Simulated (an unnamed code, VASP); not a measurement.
Two plane-wave programs on Ti6GeN8

```
Ti N Ge
1.0
     0.00000    4.24659    4.24659
     4.24659    0.00000    4.24659
     4.24659    4.24659    0.00000
Ti N Ge
6 8 1
Direct
  0.01477 0.99956 0.99273
  0.01502 0.52296 0.98320
  0.01495 0.52297 0.47882
  0.47880 0.96871 0.05246
  0.47884 0.96875 0.49994
  0.50010 0.51110 0.99433
  0.25473 0.26202 0.24157
  0.27493 0.25289 0.73609
  0.25136 0.74794 0.23790
  0.25138 0.74795 0.76267
  0.76268 0.26024 0.21261
  0.76265 0.26022 0.76433
  0.76000 0.74767 0.24612
  0.73987 0.77094 0.74457
  0.64835 0.25096 0.55039
```

Alike in both runs: task single point; functional LDA; k mesh 4 × 4 × 4; occupations methfessel-paxton of order 1, width 0.1 eV; no spin polarisation.

```csv
,VASP,unnamed code
version,VASP 6.6.1,unnamed code
potentials or method,"VASP PAW LDA potentials, release 64 (Ti_sv, N, Ge_d)",plane-wave PAW DFT
plane-wave cutoff (eV),520,420
valence electrons in the cell,126,126
```

The unnamed code gave:

- rms of the force components (eV/Å): 0.098

Problem. Which values does VASP return?

Solution. rms of the force components (eV/Å): 0.085.

The unnamed code warns that its potentials were made for another functional, while VASP's fit it. LDA's correlation is that of Perdew and Zunger in VASP and of Perdew and Wang (1992) in the unnamed code.

How long it took:

|  | VASP | unnamed code |
| --- | --- | --- |
| wall time | not given | 7 s |
| run on | 1 core | 8 threads |
| processor | virtual AMD Turin | Arm Neoverse V2 |
| launch command | `mpirun -np 1 vasp_std > vasp.out` | `dft run input.yaml --threads 8 --pin off --max-ram 19783MiB --backend cpu --events-out ev --progress --plain --runs-dir out` |

Each time is that of a single run on a shared host, so it is rough. A run may also have computed things that aren't shown. The unnamed code was a development build. These times show the scale of the cost.
